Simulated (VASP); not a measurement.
The system is NaF.

```
CELL_PARAMETERS angstrom
3.94050 0.00000 0.00000
-1.97025 3.41257 0.00000
0.00000 0.00000 4.65634
ATOMIC_POSITIONS crystal
Na 0.33333 0.66667 0.25000
Na 0.66667 0.33333 0.75000
F 0.66667 0.33333 0.25000
F 0.33333 0.66667 0.75000
```

```yaml
Program: VASP 6.6.1
Task: relaxation of cell and atoms
Functional: LDA
Potentials_or_basis: VASP PAW LDA potentials, release 64 (Na_pv, F)
Cutoff: 600 eV
k_mesh: 6 × 6 × 6
Occupations: fermi-dirac, width 0.02 eV
Spin: no spin polarisation
```

At the start: pressure -4.5 GPa; volume 15.65 Å³/atom.

Problem. How do energy, volume and symmetry change on relaxing?

Solution. Over 7 steps the energy falls by 29.3 meV/atom and the volume is 13.84 Å³/atom (-11.6 %); space group P6_3/mmc (No. 194, to 0.1 Å) before and after.

The path:
| step | energy change (eV) | largest force (eV/Å) | pressure (GPa) | volume (Å³) |
| --- | --- | --- | --- | --- |
| 1 | 0.0000 | 0.0000 | -4.53 | 62.61 |
| 2 | -0.0890 | 0.0000 | -2.57 | 58.69 |
| 3 | -0.1168 | 0.0000 | -0.07 | 55.40 |
| 4 | -0.1168 | 0.0000 | 0.11 | 55.26 |
| 5 | -0.1170 | 0.0000 | 0.01 | 55.35 |
| 6 | -0.1170 | 0.0000 | -0.09 | 55.41 |
| 7 | -0.1171 | 0.0000 | -0.01 | 55.35 |

Final structure:
```
Na F
1.0
     3.78713    0.00000    0.00000
    -1.89356    3.27975    0.00000
     0.00000    0.00000    4.45627
Na F
2 2
Direct
  0.33333 0.66667 0.25000
  0.66667 0.33333 0.75000
  0.66667 0.33333 0.25000
  0.33333 0.66667 0.75000
```

Run time: the LDA cell relaxation behind this (4 atoms in its input) took 98 s of wall time on one MPI rank of Intel Xeon Platinum 8488C (Sapphire Rapids). Command: `mpirun -np 1 vasp_std > vasp.out`. The host was shared with other jobs, which can slow a run.
